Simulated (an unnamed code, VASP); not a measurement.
# One calculation of Au, two programs

```xyz
2
Lattice="1.4100 -2.5170 0.0000 1.4100 2.5170 0.0000 0.0000 0.0000 4.8007" Properties=species:S:1:pos:R:3 pbc="T T T"
Au    1.4100   -0.8249    1.2002
Au    1.4100    0.8249    3.6005
```

Alike in both runs: task relaxation of cell and atoms; functional PBEsol; k mesh 16 × 16 × 10; occupations fermi-dirac, width 0.15 eV; no spin polarisation.

```csv
,VASP,unnamed code
version,VASP 6.6.1,unnamed code
potentials or method,"VASP PAW PBE potentials, release 64 (Au)","scalar-relativistic, plane waves, PAW"
plane-wave cutoff (eV),600,420
valence electrons in the cell,22,38
```

```csv
,VASP,unnamed code,unnamed code less VASP
"gap on the k mesh at the Fermi level, each at its own relaxed structure (eV)",none,none,-
relaxed volume (Å³/atom),17.02,17.04,+0.019
relaxed length of the cell vector where the two differ most in proportion (Å),4.795,4.798,+0.0029
```

VASP's potentials were made for PBE, not for PBEsol. A gap of «none» marks a metal or a gap that the smearing closes. VASP's potentials hold 22 valence electrons a cell and the unnamed code's 38, so a difference there can come from the potentials and not from the codes.

Spin-orbit coupling is off throughout.

Cost of the runs:

|  | VASP | unnamed code |
| --- | --- | --- |
| wall time | not given | 99 s |
| run on | 1 core | 1 thread |
| processor | Intel Xeon Platinum 8488C (Sapphire Rapids) | Intel Xeon Platinum 8259CL (Skylake/Cascade Lake) |
| launch command | `mpirun -np 1 vasp_std > vasp.out` | `dft run input.yaml --threads 1 --pin off --max-ram 3072MiB --backend cpu --events-out ev --progress --plain --runs-dir out` |

Each run was timed once on a shared host, so it is rough. The unnamed code's time covers its whole relaxation, of 7 steps. The unnamed code was a development build. These times show the scale of the cost.
